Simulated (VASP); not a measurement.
# Ca2Al2O3 (I2_13) in VASP: notebook

Ca2Al2O3 is run at these levels: PBE; tasks: relaxation of the atoms, single point, relaxation of cell and atoms.

Everything below comes from runs of VASP 6.6.1. Logs are shortened: lines on timing, memory, paths and dates and some standing lists are left out, and cuts for length are marked.

### Step 1. The cell of the first run

The structure is cubic, space group I2_13 (No. 199). The conventional cell has a = 7.333 Å, b = 7.333 Å, c = 7.333 Å, α = 90.00°, β = 90.00°, γ = 90.00°. Ca (site symmetry 3) has 6 O at 2.46 to 2.73 Å and 8 Al at 3.16 to 3.19 Å within 3.2 Å. Within 2.4 Å of Al (site symmetry 3) lie 3 O at 1.84 Å. O (site symmetry 2) has 2 Al at 1.84 Å and 2 Ca at 2.46 Å within 2.5 Å.

### Step 2. Relaxation of the atoms, PBE (14.08 Å³/atom)

Contents of INCAR:

```
PREC = Accurate
ENCUT = 520
EDIFF = 1E-6
ISMEAR = 0
SIGMA = 0.1
LREAL = F
LASPH = T
NELM = 80
ALGO = Normal
ISIF = 2
LWAVE = F
LCHARG = F
GGA = PE
IBRION = 2
NSW = 50
EDIFFG = -0.01
KPAR = 4
```

Contents of KPOINTS:

```
regular mesh
0
Gamma
  6 6 6
```

Contents of POSCAR:

```
Ca2Al2O3
1.0
   -3.6665267009      3.6665267009      3.6665267009
    3.6665267009     -3.6665267009      3.6665267009
    3.6665267009      3.6665267009     -3.6665267009
Ca Al O
4 4 6
Direct
    0.0010458836      0.5000000000      0.0000000000
    0.0000000000      0.0010458836      0.5000000000
    0.5000000000      0.0000000000      0.0010458836
    0.4989541164      0.4989541164      0.4989541164
    0.5000000000      0.0000000000      0.4988220239
    0.4988220239      0.5000000000      0.0000000000
    0.0000000000      0.4988220239      0.5000000000
    0.0011779761      0.0011779761      0.0011779761
    0.5263944789      0.7500000000      0.2763944789
    0.2500000000      0.2236055211      0.9736055211
    0.7500000000      0.2763944789      0.5263944789
    0.9736055211      0.2500000000      0.2236055211
    0.2236055211      0.9736055211      0.2500000000
    0.2763944789      0.5263944789      0.7500000000
```

Potentials or basis: VASP PAW PBE potentials, release 64 (Ca_sv, Al, O).

Started as:

```sh
$ cat potpaw_PBE.64/Ca_sv/POTCAR potpaw_PBE.64/Al/POTCAR potpaw_PBE.64/O/POTCAR > POTCAR
$ mpirun -np 4 vasp_std > vasp.out
```

OUTCAR:

```text
PREC = Accurate
   ENCUT = 520
   EDIFF = 1E-6
   ISMEAR = 0
   LREAL = F
   LASPH = T
   NELM = 80
   ISIF = 2
   GGA = PE
   IBRION = 2
   NSW = 50
   EDIFFG = -0.01

 ion  position               nearest neighbor table
   1  0.001  0.500  0.000-  13 2.46  12 2.46  11 2.46   6 3.16   8 3.17   5 3.17   7 3.17   7 3.18
                             8 3.18   5 3.18   6 3.19
   2  0.000  0.001  0.500-   9 2.46  10 2.46  13 2.46   7 3.16   8 3.17   6 3.17   5 3.17   5 3.18
                             8 3.18   6 3.18   7 3.19
   3  0.500  0.000  0.001-  14 2.46  12 2.46  10 2.46   5 3.16   8 3.17   6 3.17   7 3.17   8 3.18
                             6 3.18   7 3.18   5 3.19
   4  0.499  0.499  0.499-   9 2.46  11 2.46  14 2.46   8 3.16   6 3.17   7 3.17   5 3.17   5 3.18
                             6 3.18   7 3.18   8 3.19
   5  0.500  0.000  0.499-   9 1.84  11 1.84  13 1.84   3 3.16   4 3.17   2 3.17   1 3.17   1 3.18
                             4 3.18   2 3.18   3 3.19
   6  0.499  0.500  0.000-   9 1.84  10 1.84  14 1.84   1 3.16   4 3.17   3 3.17   2 3.17   2 3.18
                             4 3.18   3 3.18   1 3.19
   7  0.000  0.499  0.500-  11 1.84  12 1.84  14 1.84   2 3.16   4 3.17   1 3.17   3 3.17   1 3.18
                             3 3.18   4 3.18   2 3.19
   8  0.001  0.001  0.001-  10 1.84  12 1.84  13 1.84   4 3.16   2 3.17   3 3.17   1 3.17   2 3.18
                             1 3.18   3 3.18   4 3.19
   9  0.526  0.750  0.276-   5 1.84   6 1.84   2 2.46   4 2.46
  10  0.250  0.224  0.974-   6 1.84   8 1.84   2 2.46   3 2.46
  11  0.750  0.276  0.526-   5 1.84   7 1.84   1 2.46   4 2.46
  12  0.974  0.250  0.224-   7 1.84   8 1.84   1 2.46   3 2.46
  13  0.224  0.974  0.250-   5 1.84   8 1.84   1 2.46   2 2.46
  14  0.276  0.526  0.750-   6 1.84   7 1.84   3 2.46   4 2.46

  LATTYP: Found a body centered cubic cell.
 ALAT       =     7.3330534018

  Lattice vectors:

 A1 = (  -3.6665267009,   3.6665267009,   3.6665267009)
 A2 = (   3.6665267009,  -3.6665267009,   3.6665267009)
 A3 = (   3.6665267009,   3.6665267009,  -3.6665267009)

Analysis of symmetry for initial positions (statically):
=====================================================================
 Subroutine PRICEL returns:
 Original cell was already a primitive cell.

 Routine SETGRP: Setting up the symmetry group for a
 body centered cubic supercell.

 Subroutine GETGRP returns: Found 12 space group operations
 (whereof  3 operations were pure point group operations)
 out of a pool of 48 trial point group operations.

The static configuration has the point symmetry C_3 .
 The point group associated with its full space group is T   .

Analysis of symmetry for dynamics (positions and initial velocities):
=====================================================================
 Subroutine PRICEL returns:
 Original cell was already a primitive cell.

 Routine SETGRP: Setting up the symmetry group for a
 body centered cubic supercell.

 Subroutine GETGRP returns: Found 12 space group operations
 (whereof  3 operations were pure point group operations)
 out of a pool of 48 trial point group operations.

The dynamic configuration has the point symmetry C_3 .
 The point group associated with its full space group is T   .

 Subroutine INISYM returns: Found 12 space group operations
 (whereof  3 operations are pure point group operations),
 and found     1 'primitive' translations

----------------------------------------------------------------------------------------

                                     Primitive cell

  volume of cell :     197.1626

  direct lattice vectors                    reciprocal lattice vectors
    -3.666526701  3.666526701  3.666526701     0.000000000  0.136368842  0.136368842
     3.666526701 -3.666526701  3.666526701     0.136368842  0.000000000  0.136368842
     3.666526701  3.666526701 -3.666526701     0.136368842  0.136368842  0.000000000

  length of vectors
     6.350610533  6.350610533  6.350610533     0.192854666  0.192854666  0.192854666

  position of ions in fractional coordinates (direct lattice)
     0.001045884  0.500000000  0.000000000
     0.000000000  0.001045884  0.500000000
     0.500000000  0.000000000  0.001045884
     0.498954116  0.498954116  0.498954116
     0.500000000  0.000000000  0.498822024
     0.498822024  0.500000000  0.000000000
     0.000000000  0.498822024  0.500000000
     0.001177976  0.001177976  0.001177976
     0.526394479  0.750000000  0.276394479
     0.250000000  0.223605521  0.973605521
     0.750000000  0.276394479  0.526394479
     0.973605521  0.250000000  0.223605521
     0.223605521  0.973605521  0.250000000
     0.276394479  0.526394479  0.750000000

  ion indices of the primitive-cell ions
   primitive index   ion index
                 1           1
                 2           2
                 3           3
                 4           4
                 5           5
                 6           6
                 7           7
                 8           8
                 9           9
                10          10
                11          11
                12          12
                13          13
                14          14

----------------------------------------------------------------------------------------

 KPOINTS: regular mesh

Automatic generation of k-mesh.
 Grid dimensions read from file:
 generate k-points for:    6    6    6

 Generating k-lattice:

  Cartesian coordinates                     Fractional coordinates (reciprocal lattice)
     0.000000000  0.022728140  0.022728140     0.166666667  0.000000000  0.000000000
     0.022728140  0.000000000  0.022728140     0.000000000  0.166666667  0.000000000
     0.022728140  0.022728140  0.000000000     0.000000000  0.000000000  0.166666667

  Length of vectors
     0.032142444  0.032142444  0.032142444

  Shift w.r.t. Gamma in fractional coordinates (k-lattice)
     0.000000000  0.000000000  0.000000000

 Subroutine IBZKPT returns following result:
 ===========================================

 Found     18 irreducible k-points:

 Following reciprocal coordinates:
            Coordinates               Weight
  0.000000  0.000000  0.000000      1.000000
  0.166667  0.000000  0.000000     12.000000
  0.333333  0.000000  0.000000     12.000000
  0.500000  0.000000  0.000000      6.000000
  0.166667  0.166667  0.000000     24.000000
  0.333333  0.166667 -0.000000     24.000000
[... 10 lines left out ...]
  0.500000  0.500000  0.333333     12.000000
  0.500000  0.500000  0.500000      1.000000
   k-points           NKPTS =     18   k-points in BZ     NKDIM =     18   number of bands    NBANDS=     52
   number of dos      NEDOS =    301   number of ions     NIONS =     14
   total plane-waves  NPLWV = 110592
   dimension x,y,z NGX =    48 NGY =   48 NGZ =   48
   dimension x,y,z NGXF=    96 NGYF=   96 NGZF=   96
   ions per type =               4   4   6
   NGX,Y,Z   is equivalent  to a cutoff of  12.57, 12.57, 12.57 a.u.
   NGXF,Y,Z  is equivalent  to a cutoff of  25.13, 25.13, 25.13 a.u.
 SYSTEM =  unknown system
   PREC   = accura    normal or accurate (medium, high low for compatibility)
   ISTART =      0    job   : 0-new  1-cont  2-samecut
   ICHARG =      2    charge: 1-file 2-atom 10-const
   ISPIN  =      1    spin polarized calculation?
   LNONCOLLINEAR =      F non collinear calculations
   LSORBIT =      F    spin-orbit coupling
   LASPH  =      T    aspherical Exc in radial PAW
   ENCUT  =  520.0 eV  38.22 Ry    6.18 a.u.  11.81 11.81 11.81*2*pi/ulx,y,z
   NELM   =     80;   NELMIN=  2; NELMDL= -5     # of ELM steps
   EDIFF  = 0.1E-05   stopping-criterion for ELM
   LREAL  =      F    real-space projection
   EDIFFG = -.1E-01   stopping-criterion for IOM
   NSW    =     50    number of steps for IOM
   IBRION =      2    ionic relax: 0-MD 1-quasi-New 2-CG
   NFREE  =      1    steps in history (QN), initial steepest desc. (CG)
   ISIF   =      2    stress and relaxation
   ISYM   =      2    0-nonsym 1-usesym 2-fastsym
   POTIM  = 0.5000    time-step for ionic-motion
   TEBEG  =    0.0;   TEEND  =   0.0 temperature during run
   PSTRESS=    0.0 pullay stress
   NELECT =      88.0000    total number of electrons
   NUPDOWN=      -1.0000    fix difference up-down
   EMIN   =  10.00;   EMAX   =-10.00  energy-range for DOS
   EFERMI =   0.00;   METHOD = LEGACY
   ISMEAR =     0;   SIGMA  =   0.10  broadening in eV -4-tet -1-fermi 0-gaus
   EFERMI_NEDOS =   21; number of points for ismear=-14 and -15
   IALGO  =     38    algorithm
   IMIX   =      4    mixing-type and parameters
     AMIX     =   0.40;   BMIX     =  1.00
     AMIX_MAG =   1.60;   BMIX_MAG =  1.00
  volume/ion in A,a.u.               =      14.08        95.04
  Fermi-wavevector in a.u.,A,eV,Ry     =   1.251106  2.364248 21.296750  1.565267
  Thomas-Fermi vector in A             =   2.385069
   LORBIT       =      0    0 simple, 1 ext, 2 COOP (PROOUT), +10 PAW based schemes
   GGA     = PE    functional components
   LHFCALC =     F    Hartree Fock is set to
   AEXX    =    0.0000 exact exchange contribution
   IVDW    =     0    specifies the selected vdW correction
   LEPSILON=     F    determine dielectric tensor
   LRPA    =     F    only Hartree local field effects (RPA)
 conjugate gradient relaxation of ions
 non-spin polarized calculation
 Gauss-broadening in eV      SIGMA  =   0.10
  energy-cutoff  :      520.00
  volume of cell :      197.16
 maximum number of plane-waves:      5354
   NGX = 23   NGY = 23   NGZ = 23

--------------------------------------- Ionic step        1  -------------------------------------------

 number of electron      87.9999975 magnetization

 Free energy of the ion-electron system (eV)
  ---------------------------------------------------
  ext. energy  EPLUGINS =         0.00000000
  ---------------------------------------------------
  free energy    TOTEN  =       -84.38881913 eV

  energy without entropy =      -84.37909877  energy(sigma->0) =      -84.38395895

------------------------ aborting loop because EDIFF is reached ----------------------------------------

  FORCE on cell =-STRESS in cart. coord.  units (eV):
  Direction    XX          YY          ZZ          XY          YZ          ZX
  --------------------------------------------------------------------------------------
  -------------------------------------------------------------------------------------
  Total        4.1096206      4.1096206      4.1096206     -0.0000000      0.0000000      0.0000000
  in kB       33.3954858     33.3954858     33.3954858     -0.0000000      0.0000000      0.0000000
  external PRESSURE =      33.3954858 kB  Pullay stress =       0.0000000 kB
[... 321 lines left out ...]
  energy  without entropy=      -84.3953318162  energy(sigma->0) =      -84.40022154

--------------------------------------- Ionic step        8  -------------------------------------------

 number of electron      87.9999985 magnetization

 Free energy of the ion-electron system (eV)
  ---------------------------------------------------
  ext. energy  EPLUGINS =         0.00000000
  ---------------------------------------------------
  free energy    TOTEN  =       -84.40542766 eV

  energy without entropy =      -84.39554381  energy(sigma->0) =      -84.40048573

 E-fermi :   6.6110     XC(G=0): -10.2931

 val. band max:        6.5955478794   @ k =  -0.3333   0.3333   0.3333
 cond. band min:       6.6510041567   @ k =  -0.1667   0.1667   0.1667
 fundamental gap:      0.0554562773
 Fermi energy:         6.6109558110

 k-point     1 :       0.0000    0.0000    0.0000
  band No.  band energies     occupation
      1     -34.9149      2.00000
      2     -34.8873      2.00000
      3     -34.8873      2.00000
      4     -34.8873      2.00000
      5     -16.2626      2.00000
      6     -16.2626      2.00000
[... 1020 lines left out ...]
  FREE ENERGIE OF THE ION-ELECTRON SYSTEM (eV)
  ---------------------------------------------------
  free  energy   TOTEN  =       -84.4054276604 eV

  energy  without entropy=      -84.3955438079  energy(sigma->0) =      -84.40048573

 reached required accuracy - stopping structural energy minimisation
```

Run time: 3.6 min. Hardware: 4 MPI ranks of Intel Xeon Platinum 8559C (Emerald Rapids), shared host; peak memory 0.43 GiB.

Results:

```
Free energy                  : -84.4054 eV
Energy gained by relaxing    : 1.2 meV/atom
Ionic steps                  : 8
Pressure after relaxing      : 2.4 GPa
Largest force after relaxing : 0.009 eV/Å
Band gap on the k mesh       : zero (bands 44 and 45 overlap by 0.23 eV)
```

Forces in eV/Å, atoms in the order of the input:
```
Ca  -0.002  0.002  0.002
Ca   0.002 -0.002  0.002
Ca   0.002  0.002 -0.002
Ca  -0.002 -0.002 -0.002
Al  -0.005 -0.005  0.005
Al   0.005 -0.005 -0.005
Al  -0.005  0.005 -0.005
Al   0.005  0.005  0.005
O    0.000  0.004  0.000
O   -0.004  0.000  0.000
O    0.004  0.000  0.000
O    0.000 -0.004  0.000
O    0.000  0.000 -0.004
O    0.000  0.000  0.004
```

Step by step:
| step | energy change (eV) | largest force (eV/Å) | pressure (GPa) |
| --- | --- | --- | --- |
| 1 | 0.0000 | 0.3057 | 3.34 |
| 2 | -0.0104 | 0.0934 | 2.84 |
| 3 | -0.0107 | 0.1129 | 2.77 |
| 4 | -0.0135 | 0.0833 | 2.66 |
| 5 | -0.0156 | 0.0489 | 2.38 |
| 6 | -0.0159 | 0.0281 | 2.45 |
| 7 | -0.0163 | 0.0191 | 2.43 |
| 8 | -0.0166 | 0.0087 | 2.38 |

Final structure:
```xyz
14
Lattice="-3.6665 3.6665 3.6665 3.6665 -3.6665 3.6665 3.6665 3.6665 -3.6665" Properties=species:S:1:pos:R:3 pbc="T T T"
Ca    1.8154   -1.8154    1.8512
Ca    1.8512    1.8154   -1.8154
Ca   -1.8154    1.8512    1.8154
Ca    1.8154    1.8154    1.8154
Al    3.6788    0.0122    3.6543
Al   -0.0122    0.0122    3.6788
Al    3.6788   -0.0122    0.0122
Al    3.6543    3.6543    3.6543
O     1.8333    0.1961    3.6665
O     3.4704    3.6665   -1.8333
O     0.1961    3.6665    1.8333
O    -1.8333    3.4704    3.6665
O     3.6665   -1.8333    3.4704
O     3.6665    1.8333    0.1961
```

### Step 3. Single point, PBE (14.08 Å³/atom)

Contents of INCAR:

```
SYSTEM = Ca2Al2O3
  PREC = Accurate
  ENCUT = 520
  EDIFF = 1E-7
  ISMEAR = 0
  SIGMA = 0.1
  LREAL = .FALSE.
  LASPH = .TRUE.
  NELM = 100
  ALGO = Normal
  ISIF = 2
  LWAVE = .FALSE.
  LCHARG = .FALSE.
  GGA = PE
  NBANDS = 57
```

Contents of KPOINTS:

```
Automatic mesh
0
G
  6 6 6
  0 0 0
```

Contents of POSCAR:

```
Ca2Al2O3
1.0
   -3.6665267009      3.6665267009      3.6665267009
    3.6665267009     -3.6665267009      3.6665267009
    3.6665267009      3.6665267009     -3.6665267009
Ca Al O
4 4 6
Direct
    0.0046352546      0.5000000000      0.0000000000
    0.0000000000      0.0046352546      0.5000000000
    0.5000000000      0.0000000000      0.0046352546
    0.4953647454      0.4953647454      0.4953647454
    0.5000000000      0.0000000000      0.5033039391
    0.5033039391      0.5000000000      0.0000000000
    0.0000000000      0.5033039391      0.5000000000
   -0.0033039391     -0.0033039391     -0.0033039391
    0.5271277393      0.7500000000      0.2771277393
    0.2500000000      0.2228722607      0.9728722607
    0.7500000000      0.2771277393      0.5271277393
    0.9728722607      0.2500000000      0.2228722607
    0.2228722607      0.9728722607      0.2500000000
    0.2771277393      0.5271277393      0.7500000000
```

Potentials or basis: VASP PAW PBE potentials, release 64 (Ca_sv, Al, O).

Started as:

```sh
$ cat potpaw_PBE.64/Ca_sv/POTCAR potpaw_PBE.64/Al/POTCAR potpaw_PBE.64/O/POTCAR > POTCAR
$ mpirun -np 1 vasp_std > vasp.out
```

OUTCAR:

```text
SYSTEM = Ca2Al2O3
   PREC = Accurate
   ENCUT = 520
   EDIFF = 1E-7
   ISMEAR = 0
   LREAL = .FALSE.
   LASPH = .TRUE.
   NELM = 100
   ISIF = 2
   GGA = PE

 ion  position               nearest neighbor table
   1  0.005  0.500  0.000-  11 2.46  12 2.46  13 2.46   6 3.17   5 3.17   7 3.17   8 3.17   8 3.18
                             7 3.18   5 3.18   6 3.18
   2  0.000  0.005  0.500-   9 2.46  10 2.46  13 2.46   7 3.17   8 3.17   6 3.17   5 3.17   6 3.18
                             5 3.18   8 3.18   7 3.18
   3  0.500  0.000  0.005-  10 2.46  12 2.46  14 2.46   5 3.17   7 3.17   6 3.17   8 3.17   8 3.18
                             6 3.18   7 3.18   5 3.18
[... 1303 lines left out ...]
      direct lattice vectors                 reciprocal lattice vectors
    -3.666526701  3.666526701  3.666526701     0.000000000  0.136368842  0.136368842
     3.666526701 -3.666526701  3.666526701     0.136368842  0.000000000  0.136368842
     3.666526701  3.666526701 -3.666526701     0.136368842  0.136368842  0.000000000

 POSITION                                       TOTAL-FORCE (eV/Angst)
 -----------------------------------------------------------------------------------
      1.81627     -1.81627      1.85026        -0.001126      0.001126      0.001126
      1.85026      1.81627     -1.81627         0.001126     -0.001126      0.001126
     -1.81627      1.85026      1.81627         0.001126      0.001126     -0.001126
      1.81627      1.81627      1.81627        -0.001126     -0.001126     -0.001126
      0.01211      3.67864     -0.01211        -0.001954     -0.001954      0.001954
     -0.01211      0.01211      3.67864         0.001954     -0.001954     -0.001954
      3.67864     -0.01211      0.01211        -0.001954      0.001954     -0.001954
      3.65441      3.65441      3.65441         0.001954      0.001954      0.001954
      1.83326      0.19893      3.66653        -0.000000     -0.014624      0.000000
      3.46760      3.66653     -1.83326         0.014624      0.000000      0.000000
      0.19893      3.66653      1.83326        -0.014624      0.000000     -0.000000
     -1.83326      3.46760      3.66653         0.000000      0.014624     -0.000000
      3.66653     -1.83326      3.46760        -0.000000      0.000000      0.014624
      3.66653      1.83326      0.19893         0.000000      0.000000     -0.014624
 -----------------------------------------------------------------------------------
    total drift:                               -0.000000     -0.000000     -0.000000

  FREE ENERGIE OF THE ION-ELECTRON SYSTEM (eV)
  ---------------------------------------------------
  free  energy   TOTEN  =       -84.4053274875 eV

  energy  without entropy=      -84.3954864313  energy(sigma->0) =      -84.40040696
```

stdout:

```text
POSCAR found type information on POSCAR CaAlO
 POSCAR found :  3 types and      14 ions
 scaLAPACK will be used
 LDA part: xc-table for (Slater+PW92), standard interpolation
 POSCAR, INCAR and KPOINTS ok, starting setup
 FFT: planning ... GRIDC
 FFT: planning ... GRID_SOFT
 FFT: planning ... GRID
 WAVECAR not read
 entering main loop
```

Wall time 4.9 min (1 thread of AMD EPYC 9R14 (Zen 4), shared host); peak memory 0.38 GiB.

Results:

| Item | Value |
| --- | --- |
| Free energy | -84.4053 eV |
| Pressure | 2.4 GPa |
| Largest force | 0.015 eV/Å |
| Band gap on the k mesh | zero (bands 44 and 45 overlap by 0.23 eV) |

Forces in eV/Å, atoms in the order of the input:
```
Ca  -0.001  0.001  0.001
Ca   0.001 -0.001  0.001
Ca   0.001  0.001 -0.001
Ca  -0.001 -0.001 -0.001
Al  -0.002 -0.002  0.002
Al   0.002 -0.002 -0.002
Al  -0.002  0.002 -0.002
Al   0.002  0.002  0.002
O    0.000 -0.015  0.000
O    0.015  0.000  0.000
O   -0.015  0.000  0.000
O    0.000  0.015  0.000
O    0.000  0.000  0.015
O    0.000  0.000 -0.015
```

Levels at points of the mesh, in eV from the Fermi level:
| k point | band 41 | band 42 | band 43 | band 44 | band 45 | band 46 | band 47 | band 48 |
| --- | --- | --- | --- | --- | --- | --- | --- | --- |
| (0.00, 0.00, 0.00) | -4.18 | -1.22 | -1.22 | -1.22 | -0.09 | -0.09 | 2.66 | 2.66 |
| (0.50, 0.00, 0.00) | -2.59 | -2.57 | -1.80 | -0.93 | 0.66 | 0.82 | 1.94 | 1.96 |
| (0.50, 0.50, 0.50) | -2.44 | -2.44 | -2.44 | 0.14 | 0.14 | 0.14 | 1.79 | 2.14 |

[end of part 1 of 2]

The gap in the log of VASP goes by the Fermi energy; the results here count the filled bands.